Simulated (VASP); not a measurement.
# WS2 in VASP: further runs, part 2 of 2

VASP 6.6.1. The steps go on from the part before.

### Step 3. Relaxation of cell and atoms, PBEsol

This run uses another cell than the first one, of 48.82 Å³/atom, 1.009 times its volume.

The input, INCAR:

```
PREC = Accurate ; ENCUT = 600
EDIFF = 1E-6 ; ISMEAR = 0
SIGMA = 0.02 ; LREAL = F
LASPH = T ; NELM = 100
ALGO = Normal ; ISIF = 3
LWAVE = F ; LCHARG = F
GGA = PS ; IBRION = 2
NSW = 70 ; EDIFFG = -0.005
```

The input, KPOINTS:

```
Automatic mesh
0
Gamma
  12 12 2
```

The input, POSCAR:

```
WS2
1.0
    3.1597166908      0.0000000000      0.0000000000
   -1.5798583454      2.7363949230      0.0000000000
    0.0000000000      0.0000000000     16.9394672486
W S
1 2
Direct
    0.3333333333      0.6666666667      0.0000000000
    0.6666666667      0.3333333333      0.9069626209
    0.6666666667      0.3333333333      0.0930373791
```

Potentials or basis: VASP PAW PBE potentials, release 64 (W_sv, S).

Launch:

```
cat potpaw_PBE.64/W_sv/POTCAR potpaw_PBE.64/S/POTCAR > POTCAR
mpirun -np 1 vasp_std > vasp.out
```

OUTCAR:

```text
PREC = Accurate
   ENCUT = 600
   EDIFF = 1E-6
   ISMEAR = 0
   LREAL = F
   LASPH = T
   NELM = 100
   ISIF = 3
   GGA = PS
   IBRION = 2
   NSW = 70
   EDIFFG = -0.005

 ion  position               nearest neighbor table
   1  0.333  0.667  0.000-   2 2.41   3 2.41   2 2.41   3 2.41   2 2.41   3 2.41
   2  0.667  0.333  0.907-   1 2.41   1 2.41   1 2.41
   3  0.667  0.333  0.093-   1 2.41   1 2.41   1 2.41

  LATTYP: Found a hexagonal cell.
 ALAT       =     3.1597166908
 C/A-ratio  =     5.3610715473

  Lattice vectors:

 A1 = (   3.1597166908,   0.0000000000,   0.0000000000)
 A2 = (  -1.5798583454,   2.7363949230,   0.0000000000)
 A3 = (   0.0000000000,   0.0000000000,  16.9394672486)

Analysis of symmetry for initial positions (statically):
=====================================================================
 Subroutine PRICEL returns:
 Original cell was already a primitive cell.

 Routine SETGRP: Setting up the symmetry group for a
 hexagonal supercell.

 Subroutine GETGRP returns: Found 12 space group operations
 (whereof 12 operations were pure point group operations)
 out of a pool of 24 trial point group operations.

The static configuration has the point symmetry D_3h.

Analysis of symmetry for dynamics (positions and initial velocities):
=====================================================================
 Subroutine PRICEL returns:
 Original cell was already a primitive cell.

 Routine SETGRP: Setting up the symmetry group for a
 hexagonal supercell.

 Subroutine GETGRP returns: Found 12 space group operations
 (whereof 12 operations were pure point group operations)
 out of a pool of 24 trial point group operations.

The dynamic configuration has the point symmetry D_3h.

 Subroutine INISYM returns: Found 12 space group operations
 (whereof 12 operations are pure point group operations),
 and found     1 'primitive' translations
[... 124 lines left out ...]
   AEXX    =    0.0000 exact exchange contribution
   IVDW    =     0    specifies the selected vdW correction
   LEPSILON=     F    determine dielectric tensor
   LRPA    =     F    only Hartree local field effects (RPA)
 conjugate gradient relaxation of ions
 non-spin polarized calculation
 Gauss-broadening in eV      SIGMA  =   0.02
  energy-cutoff  :      600.00
  volume of cell :      146.46
 maximum number of plane-waves:      4927
 NGX is ok and might be reduce to    28
   NGX = 13   NGY = 13   NGZ = 67

--------------------------------------- Ionic step        1  -------------------------------------------

 number of electron      25.9999998 magnetization

 Free energy of the ion-electron system (eV)
  ---------------------------------------------------
  ext. energy  EPLUGINS =         0.00000000
  ---------------------------------------------------
  free energy    TOTEN  =       -25.24484554 eV

  energy without entropy =      -25.24484554  energy(sigma->0) =      -25.24484554

------------------------ aborting loop because EDIFF is reached ----------------------------------------

  FORCE on cell =-STRESS in cart. coord.  units (eV):
  Direction    XX          YY          ZZ          XY          YZ          ZX
  --------------------------------------------------------------------------------------
  -------------------------------------------------------------------------------------
  Total       -0.7107811     -0.7107811     -0.8422763      0.0000000      0.0000000      0.0000000
  in kB       -7.7753472     -7.7753472     -9.2137938      0.0000000      0.0000000      0.0000000
  external PRESSURE =      -8.2548294 kB  Pullay stress =       0.0000000 kB
[... 246 lines left out ...]
--------------------------------------- Ionic step        8  -------------------------------------------

 number of electron      25.9999997 magnetization

 Free energy of the ion-electron system (eV)
  ---------------------------------------------------
  ext. energy  EPLUGINS =         0.00000000
  ---------------------------------------------------
  free energy    TOTEN  =       -25.25010608 eV

  energy without entropy =      -25.25010608  energy(sigma->0) =      -25.25010608

 E-fermi :  -0.9397     XC(G=0):  -4.6178

 val. band max:       -1.1296663983   @ k =   0.3333   0.3333   0.0000
 cond. band min:       0.8101903763   @ k =   0.3333   0.3333   0.0000
 fundamental gap:      1.9398567746
 Fermi energy:        -0.9397408399

 k-point     1 :       0.0000    0.0000    0.0000
  band No.  band energies     occupation
      1     -75.0378      2.00000
      2     -39.3148      2.00000
      3     -39.1210      2.00000
      4     -39.1210      2.00000
      5     -16.0155      2.00000
      6     -14.3257      2.00000
[... 457 lines left out ...]
      4     -39.1880      2.00000
      5     -14.4504      2.00000
      6     -13.7604      2.00000
[... 9 lines left out ...]
     16       2.5922      0.00000
     17       3.4783      0.00000

 [... further k-points ...]

------------------------ aborting loop because EDIFF is reached ----------------------------------------

  FORCE on cell =-STRESS in cart. coord.  units (eV):
  Direction    XX          YY          ZZ          XY          YZ          ZX
  --------------------------------------------------------------------------------------
  -------------------------------------------------------------------------------------
  Total        0.0104960      0.0104960      0.0006443      0.0000000      0.0000000      0.0000000
  in kB        0.1161861      0.1161861      0.0071319      0.0000000      0.0000000      0.0000000
  external PRESSURE =       0.0798347 kB  Pullay stress =       0.0000000 kB
[... 18 lines left out ...]
  FREE ENERGIE OF THE ION-ELECTRON SYSTEM (eV)
  ---------------------------------------------------
  free  energy   TOTEN  =       -25.2501060782 eV

  energy  without entropy=      -25.2501060782  energy(sigma->0) =      -25.25010608

 reached required accuracy - stopping structural energy minimisation
```

OSZICAR:

```text
N       E                     dE             d eps       ncg     rms          rms(c)
DAV:   1     0.189693789445E+03    0.18969E+03   -0.14777E+04  1596   0.141E+03
DAV:   2    -0.127775525551E+02   -0.20247E+03   -0.19873E+03  1709   0.293E+02
DAV:   3    -0.263461186866E+02   -0.13569E+02   -0.13531E+02  1760   0.770E+01
DAV:   4    -0.265675980061E+02   -0.22148E+00   -0.22108E+00  1820   0.110E+01
[... 76 lines left out ...]
DAV:   1    -0.252501612514E+02   -0.72374E-04   -0.15106E-03  1466   0.441E-01    0.101E-01
DAV:   2    -0.252501185323E+02    0.42719E-04   -0.26019E-04  1472   0.135E-01    0.291E-02
DAV:   3    -0.252501088737E+02    0.96586E-05   -0.48361E-05  1425   0.389E-02    0.109E-02
DAV:   4    -0.252501066570E+02    0.22168E-05   -0.78225E-06  1605   0.227E-02    0.572E-03
DAV:   5    -0.252501060782E+02    0.57875E-06   -0.89746E-07   734   0.841E-03
   8 F= -.25250106E+02 E0= -.25250106E+02  d E =-.670744E-05
```

Wall time 7.1 min (1 thread of Intel Xeon Platinum 8559C (Emerald Rapids), shared host); peak memory 0.4 GiB.

Results:

| Item | Value |
| --- | --- |
| Free energy | -25.2501 eV |
| Relaxed cell | a = 3.147 Å, b = 3.147 Å, c = 16.881 Å, α = 90.00°, β = 90.00°, γ = 120.00° |
| Space group after relaxing (to 0.05 Å) | P-6m2 (No. 187) |
| Energy gained by relaxing | 1.8 meV/atom |
| Ionic steps | 8 |
| Band gap on the k mesh | 1.94 eV, direct |

The path:
```
step  energy change (eV)  largest force (eV/Å)  pressure (GPa)  volume (Å³)
   1              0.0000                0.2643           -0.83       146.46
   2              0.0245                0.7282            2.06       141.19
   3             -0.0051                0.0155            0.00       144.88
   4             -0.0052                0.0093           -0.04       144.91
   5             -0.0053                0.0064           -0.02       144.79
   6             -0.0053                0.0078           -0.02       144.78
   7             -0.0052                0.0158            0.04       144.66
   8             -0.0053                0.0013            0.01       144.74
```

Final structure:
```xyz
3
Lattice="3.1465 0.0000 0.0000 -1.5733 2.7250 0.0000 0.0000 0.0000 16.8805" Properties=species:S:1:pos:R:3 pbc="T T T"
W     0.0000    1.8167    0.0000
S     1.5733    0.9083   15.3130
S     1.5733    0.9083    1.5675
```

Levels at points of the mesh, in eV from the valence-band top:
```tsv
k point	band 10	band 11	band 12	band 13	band 14	band 15	band 16	band 17
(0.00, 0.00, 0.00)	-2.19	-1.57	-1.57	-0.13	2.99	2.99	3.16	3.16
(0.50, 0.00, 0.00)	-3.43	-2.19	-1.19	-0.96	3.01	3.42	4.09	4.86
(0.00, 0.00, 0.50)	-2.19	-1.57	-1.57	-0.13	2.99	2.99	3.16	3.16
(0.50, 0.00, 0.50)	-3.43	-2.19	-1.19	-0.96	3.01	3.42	4.09	4.86
```

Caveat: the PAW data sets were made with another functional, which shifts forces and pressure a little; spin-orbit coupling is left out, which moves the levels of the heavy elements.
